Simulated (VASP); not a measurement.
# HgTe (F-43m) in VASP: notebook, part 2 of 2

VASP 6.6.1.

## Step 3: Single point, PBE (38.99 Å³/atom)

This run uses another cell than the first one, of 38.99 Å³/atom.

INCAR reads:

```
PREC = Accurate ; ENCUT = 500
EDIFF = 1E-6 ; ISMEAR = 0
SIGMA = 0.1 ; LREAL = False
LASPH = True ; NELM = 120
ALGO = Normal ; ISIF = 2
LWAVE = False ; LCHARG = False
GGA = PE ; NBANDS = 16
GGA_COMPAT = False
```

KPOINTS reads:

```
Automatic mesh
0
Gamma
  12 12 12
```

POSCAR reads:

```
HgTe
1.0
    0.0000000000      3.3910169723      3.3910169723
    3.3910169723      0.0000000000      3.3910169723
    3.3910169723      3.3910169723      0.0000000000
Hg Te
1 1
Direct
    0.0000000000      0.0000000000      0.0000000000
    0.2500000000      0.2500000000      0.2500000000
```

Potentials or basis: VASP PAW PBE potentials, release 64 (Hg, Te).

Run with:

```bash
$ cat potpaw_PBE.64/Hg/POTCAR potpaw_PBE.64/Te/POTCAR > POTCAR
$ mpirun -np 1 vasp_std > vasp.out
```

OUTCAR:

```text
PREC = Accurate
   ENCUT = 500
   EDIFF = 1E-6
   ISMEAR = 0
   LREAL = False
   LASPH = True
   NELM = 120
   ISIF = 2
   GGA = PE

 ion  position               nearest neighbor table
   1  0.000  0.000  0.000-   2 2.94   2 2.94   2 2.94   2 2.94
   2  0.250  0.250  0.250-   1 2.94   1 2.94   1 2.94   1 2.94

  LATTYP: Found a face centered cubic cell.
 ALAT       =     6.7820339446

  Lattice vectors:

 A1 = (   0.0000000000,   3.3910169723,   3.3910169723)
 A2 = (   3.3910169723,   0.0000000000,   3.3910169723)
 A3 = (   3.3910169723,   3.3910169723,   0.0000000000)

Analysis of symmetry for initial positions (statically):
=====================================================================
 Subroutine PRICEL returns:
 Original cell was already a primitive cell.

 Routine SETGRP: Setting up the symmetry group for a
 face centered cubic supercell.

 Subroutine GETGRP returns: Found 24 space group operations
 (whereof 24 operations were pure point group operations)
 out of a pool of 48 trial point group operations.

The static configuration has the point symmetry T_d .

Analysis of symmetry for dynamics (positions and initial velocities):
[... 159 lines left out ...]
 E-fermi :   1.7727     XC(G=0):  -8.1001

 val. band max:        1.6949630554   @ k =   0.0000   0.0000   0.0000
 cond. band min:       1.9965286324   @ k =   0.0833   0.0000   0.0000
 fundamental gap:      0.3015655770
 Fermi energy:         1.7726544036

 k-point     1 :       0.0000    0.0000    0.0000
  band No.  band energies     occupation
      1      -9.3764      2.00000
      2      -4.9241      2.00000
      3      -4.9241      2.00000
      4      -4.9241      2.00000
      5      -4.5517      2.00000
      6      -4.5517      2.00000
[... 433 lines left out ...]
      3      -4.8040      2.00000
      4      -4.5592      2.00000
      5      -4.5432      2.00000
      6      -4.3086      2.00000
[... 8 lines left out ...]
     15      10.8878      0.00000
     16      11.1395      0.00000

 [... further k-points ...]

------------------------ aborting loop because EDIFF is reached ----------------------------------------

  FORCE on cell =-STRESS in cart. coord.  units (eV):
  Direction    XX          YY          ZZ          XY          YZ          ZX
  --------------------------------------------------------------------------------------
  -------------------------------------------------------------------------------------
  Total       -0.8212545     -0.8212545     -0.8212545      0.0000000      0.0000000     -0.0000000
  in kB      -16.8720744    -16.8720744    -16.8720744      0.0000000      0.0000000     -0.0000000
  external PRESSURE =     -16.8720744 kB  Pullay stress =       0.0000000 kB

 VOLUME and BASIS-vectors are now :
 -----------------------------------------------------------------------------
  energy-cutoff  :      500.00
  volume of cell :       77.99
      direct lattice vectors                 reciprocal lattice vectors
     0.000000000  3.391016972  3.391016972    -0.147448392  0.147448392  0.147448392
     3.391016972  0.000000000  3.391016972     0.147448392 -0.147448392  0.147448392
     3.391016972  3.391016972  0.000000000     0.147448392  0.147448392 -0.147448392

 POSITION                                       TOTAL-FORCE (eV/Angst)
 -----------------------------------------------------------------------------------
      0.00000      0.00000      0.00000         0.000000      0.000000      0.000000
      1.69551      1.69551      1.69551        -0.000000     -0.000000     -0.000000
 -----------------------------------------------------------------------------------
    total drift:                               -0.000000     -0.000000     -0.000000

  FREE ENERGIE OF THE ION-ELECTRON SYSTEM (eV)
  ---------------------------------------------------
  free  energy   TOTEN  =        -3.6284126706 eV

  energy  without entropy=       -3.6282402374  energy(sigma->0) =       -3.62832645
```

OSZICAR:

```text
N       E                     dE             d eps       ncg     rms          rms(c)
DAV:   1     0.101457911789E+03    0.10146E+03   -0.75660E+03  2312   0.921E+02
DAV:   2    -0.559015041347E-01   -0.10151E+03   -0.94197E+02  2656   0.218E+02
DAV:   3    -0.378703551901E+01   -0.37311E+01   -0.37206E+01  2856   0.436E+01
DAV:   4    -0.382383246508E+01   -0.36797E-01   -0.36794E-01  3344   0.385E+00
DAV:   5    -0.382394017647E+01   -0.10771E-03   -0.10771E-03  3056   0.197E-01    0.557E+00
DAV:   6    -0.363349370961E+01    0.19045E+00   -0.37708E-01  2680   0.745E+00    0.464E+00
DAV:   7    -0.362859152806E+01    0.49022E-02   -0.76930E-02  2752   0.179E+00    0.193E+00
DAV:   8    -0.362832687617E+01    0.26465E-03   -0.69855E-03  2648   0.907E-01    0.406E-01
DAV:   9    -0.362836877649E+01   -0.41900E-04   -0.68605E-04  2952   0.270E-01    0.702E-02
DAV:  10    -0.362839940434E+01   -0.30628E-04   -0.82916E-05  2760   0.771E-02    0.408E-02
DAV:  11    -0.362841266244E+01   -0.13258E-04   -0.19815E-05  2840   0.276E-02    0.133E-02
DAV:  12    -0.362841267059E+01   -0.81502E-08   -0.25080E-06  2688   0.931E-03
   1 F= -.36284127E+01 E0= -.36283265E+01  d E =-.172433E-03
```

stdout:

```text
POSCAR found type information on POSCAR HgTe
 POSCAR found :  2 types and       2 ions
 scaLAPACK will be used
 LDA part: xc-table for (Slater+PW92), standard interpolation
 POSCAR, INCAR and KPOINTS ok, starting setup
 FFT: planning ... GRIDC
 FFT: planning ... GRID_SOFT
 FFT: planning ... GRID
 WAVECAR not read
 entering main loop
```

Run time: 32 s. Hardware: 1 thread of Intel Xeon 8481C, shared host; peak memory 0.26 GiB.

What came out:

| Quantity | Value |
| --- | --- |
| Free energy | -3.6284 eV |
| Pressure | -1.7 GPa |
| Band gap on the k mesh | zero (filled and empty bands touch) |

Levels at points of the mesh, in eV from the Fermi level:
```csv
k point,band 5,band 6,band 7,band 8,band 9,band 10,band 11,band 12,band 13,band 14
"(0.00, 0.00, 0.00)",-6.32,-6.32,-1.12,-0.08,-0.08,-0.08,4.38,4.38,4.38,6.43
"(0.50, 0.00, 0.00)",-6.31,-6.11,-4.70,-0.81,-0.81,0.62,5.07,5.07,6.60,7.65
"(0.50, 0.50, 0.00)",-6.28,-6.01,-4.77,-1.79,-1.79,1.81,2.77,7.67,8.19,8.19
```

Caveat: semilocal functionals underestimate gaps, and a narrow one can read as zero; spin-orbit coupling is left out, which moves the levels of the heavy elements.

## Step 4: Single point, PBE (33.48 Å³/atom)

This run uses another cell than the first one, of 33.48 Å³/atom.

INCAR reads:

```
  ALGO = Normal
  EDIFF = 1E-6
  ENCUT = 500
  GGA = PE
  GGA_COMPAT = F
  ISIF = 2
  ISMEAR = 0
  LASPH = T
  LCHARG = F
  LREAL = F
  LWAVE = F
  NBANDS = 16
  NELM = 120
  PREC = Accurate
  SIGMA = 0.1
```

KPOINTS reads:

```
k-points
0
Gamma
  12 12 12
```

POSCAR reads:

```
HgTe
1.0
    0.0000000000      3.2228627124      3.2228627124
    3.2228627124      0.0000000000      3.2228627124
    3.2228627124      3.2228627124      0.0000000000
Hg Te
1 1
Direct
    0.0000000000      0.0000000000      0.0000000000
    0.2500000000      0.2500000000      0.2500000000
```

Potentials or basis: VASP PAW PBE potentials, release 64 (Hg, Te).

Run with:

```bash
$ cat potpaw_PBE.64/Hg/POTCAR potpaw_PBE.64/Te/POTCAR > POTCAR
$ mpirun -np 1 vasp_std > vasp.out
```

OUTCAR:

```text
EDIFF = 1E-6
   ENCUT = 500
   GGA = PE
   ISIF = 2
   ISMEAR = 0
   LASPH = T
   LREAL = F
   NELM = 120
   PREC = Accurate

 ion  position               nearest neighbor table
   1  0.000  0.000  0.000-   2 2.79   2 2.79   2 2.79   2 2.79
   2  0.250  0.250  0.250-   1 2.79   1 2.79   1 2.79   1 2.79

  LATTYP: Found a face centered cubic cell.
 ALAT       =     6.4457254248

  Lattice vectors:

 A1 = (   0.0000000000,   3.2228627124,   3.2228627124)
[... 643 lines left out ...]
------------------------ aborting loop because EDIFF is reached ----------------------------------------

  FORCE on cell =-STRESS in cart. coord.  units (eV):
  Direction    XX          YY          ZZ          XY          YZ          ZX
  --------------------------------------------------------------------------------------
  -------------------------------------------------------------------------------------
  Total        1.7435254      1.7435254      1.7435254     -0.0000000      0.0000000      0.0000000
  in kB       41.7237610     41.7237610     41.7237610     -0.0000000      0.0000000      0.0000000
  external PRESSURE =      41.7237610 kB  Pullay stress =       0.0000000 kB

 VOLUME and BASIS-vectors are now :
 -----------------------------------------------------------------------------
  energy-cutoff  :      500.00
  volume of cell :       66.95
      direct lattice vectors                 reciprocal lattice vectors
     0.000000000  3.222862712  3.222862712    -0.155141576  0.155141576  0.155141576
     3.222862712  0.000000000  3.222862712     0.155141576 -0.155141576  0.155141576
     3.222862712  3.222862712  0.000000000     0.155141576  0.155141576 -0.155141576

 POSITION                                       TOTAL-FORCE (eV/Angst)
 -----------------------------------------------------------------------------------
      0.00000      0.00000      0.00000        -0.000000     -0.000000     -0.000000
      1.61143      1.61143      1.61143         0.000000      0.000000      0.000000
 -----------------------------------------------------------------------------------
    total drift:                               -0.000000     -0.000000     -0.000000

  FREE ENERGIE OF THE ION-ELECTRON SYSTEM (eV)
  ---------------------------------------------------
  free  energy   TOTEN  =        -3.5714906609 eV

  energy  without entropy=       -3.5713377863  energy(sigma->0) =       -3.57141422
```

It took 2 min on 1 thread of Intel Xeon 8481C, shared host; peak memory 0.25 GiB.

Results:

* Free energy: -3.5715 eV
* Pressure: 4.2 GPa
* Band gap on the k mesh: zero (filled and empty bands touch)

Levels at points of the mesh, in eV from the Fermi level:
| k point | band 6 | band 7 | band 8 | band 9 | band 10 | band 11 | band 12 | band 13 |
| --- | --- | --- | --- | --- | --- | --- | --- | --- |
| (0.00, 0.00, 0.00) | -6.92 | -0.77 | -0.06 | -0.06 | -0.06 | 4.15 | 4.15 | 4.15 |
| (0.50, 0.00, 0.00) | -6.61 | -5.61 | -1.07 | -1.07 | 0.65 | 4.96 | 4.96 | 6.81 |
| (0.50, 0.50, 0.00) | -6.46 | -5.54 | -2.37 | -2.37 | 1.83 | 2.41 | 8.19 | 8.84 |

Caveat: the cell stands under pressure; semilocal functionals underestimate gaps, and a narrow one can read as zero; spin-orbit coupling is left out, which moves the levels of the heavy elements.

## Step 5: Single point, PBE (40.10 Å³/atom)

This run uses another cell than the first one, of 40.10 Å³/atom.

INCAR reads:

```
PREC = Accurate
ENCUT = 500
EDIFF = 1E-6
ISMEAR = 0
SIGMA = 0.1
LREAL = False
LASPH = True
NELM = 120
ALGO = Normal
ISIF = 2
LWAVE = False
LCHARG = True
GGA = PE
LELF = True
LVHAR = True
NBANDS = 16
GGA_COMPAT = False
```

KPOINTS reads:

```
regular mesh
0
Gamma
  12 12 12
```

POSCAR reads:

```
HgTe
1.0
    0.0000000000      3.4227105567      3.4227105567
    3.4227105567      0.0000000000      3.4227105567
    3.4227105567      3.4227105567      0.0000000000
Hg Te
1 1
Direct
    0.0000000000      0.0000000000      0.0000000000
    0.2500000000      0.2500000000      0.2500000000
```

Run with:

```bash
$ cat potpaw_PBE.64/Hg/POTCAR potpaw_PBE.64/Te/POTCAR > POTCAR
$ mpirun -np 1 vasp_std > vasp.out
```

Run time: 2 min. Hardware: 1 thread of Intel Xeon 8481C, shared host; peak memory 0.26 GiB.

Results (log left out):

```
Free energy            : -3.6009 eV
Pressure               : -2.3 GPa
Band gap on the k mesh : zero (filled and empty bands touch)
```

Levels at points of the mesh, in eV from the Fermi level:
```csv
k point,band 7,band 8,band 9,band 10,band 11,band 12
"(0.00, 0.00, 0.00)",-1.18,-0.08,-0.08,-0.08,4.41,4.41
"(0.50, 0.00, 0.00)",-4.55,-0.77,-0.77,0.61,5.08,5.08
"(0.50, 0.50, 0.00)",-4.64,-1.70,-1.70,1.79,2.83,7.58
```

Caveat: semilocal functionals underestimate gaps, and a narrow one can read as zero; spin-orbit coupling is left out, which moves the levels of the heavy elements.

## Step 6: Overview

| cell | gap on the mesh (eV) | pressure (GPa) |
| --- | --- | --- |
| a = 4.607 Å, angles 60.0°, 2 atoms | none | 2.5 |
| a = 4.796 Å, angles 60.0°, 2 atoms | none | -1.7 |
| a = 4.558 Å, angles 60.0°, 2 atoms | none | 4.2 |
| a = 4.840 Å, angles 60.0°, 2 atoms | none | -2.3 |

Alike in all rows: task single point; level PBE; potentials or basis VASP PAW PBE potentials, release 64 (Hg, Te); no spin polarisation; k mesh 12 × 12 × 12; cutoff (eV) 500; smearing gaussian 0.1 eV.

Caveats: semilocal functionals underestimate gaps, and a narrow one can read as zero; spin-orbit coupling is left out, which moves the levels of the heavy elements; the cell stands under pressure (at least some runs).

Total energies depend on the potentials used, so only differences within one code and one set of settings carry meaning.

The gap in the log of VASP goes by the Fermi energy; the results here count the filled bands.